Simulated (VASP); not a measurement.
The system is Se.

```
Se
1.0
     4.36620    0.00000    0.00000
    -2.18310    3.78124    0.00000
     0.00000    0.00000    4.95360
Se
3
Direct
  0.22540 0.00000 0.33333
  0.00000 0.22540 0.66667
  0.77460 0.77460 0.00000
```

| Quantity | Value |
| --- | --- |
| Program | VASP 6.6.1 |
| Task | relaxation of cell and atoms |
| Functional | PBE |
| Potentials or basis | VASP PAW PBE potentials, release 64 (Se) |
| Cutoff | 600 eV |
| k mesh | 9 × 9 × 8 |
| Occupations | gaussian, width 0.02 eV |
| Spin | no spin polarisation |

At the start: pressure 2.9 GPa; volume 27.26 Å³/atom.

Question: Where does the relaxation end?

Answer: Over 16 steps the energy falls by 13.6 meV/atom and the volume is 29.75 Å³/atom (+9.1 %); space group P3_121 (No. 152, to 0.1 Å) before and after.

The path:
```
step  energy change (eV)  largest force (eV/Å)  pressure (GPa)  volume (Å³)
   1              0.0000                0.4328            2.91        81.78
   2             -0.0049                0.5156           -2.12        87.77
   3             -0.0350                0.0946            0.10        84.78
   4             -0.0350                0.0851            0.15        84.72
   5             -0.0363                0.0654            0.13        85.00
   6             -0.0378                0.0147            0.09        85.70
   7             -0.0378                0.0076            0.09        85.79
   8             -0.0383                0.0186            0.02        86.16
   9             -0.0392                0.0514           -0.17        87.28
  10             -0.0390                0.1141           -0.50        89.53
  11             -0.0394                0.0755           -0.31        88.17
  12             -0.0396                0.0713           -0.29        88.24
  13             -0.0399                0.0585           -0.23        88.42
  14             -0.0405                0.0316           -0.12        88.80
  15             -0.0406                0.0260            0.12        89.56
  16             -0.0407                0.0020            0.02        89.24
```

Final structure:
```
Se
1.0
     4.51909    0.00000    0.00000
    -2.25954    3.91365    0.00000
     0.00000    0.00000    5.04604
Se
3
Direct
  0.21927 0.00000 0.33333
  0.00000 0.21927 0.66667
  0.78073 0.78073 0.00000
```

The PBE cell relaxation behind this (3 atoms in its input) took 7.1 min of wall time on one MPI rank of Intel Xeon Platinum 8488C (Sapphire Rapids). Launch command: `mpirun -np 1 vasp_std > vasp.out`. The host was shared with other jobs.
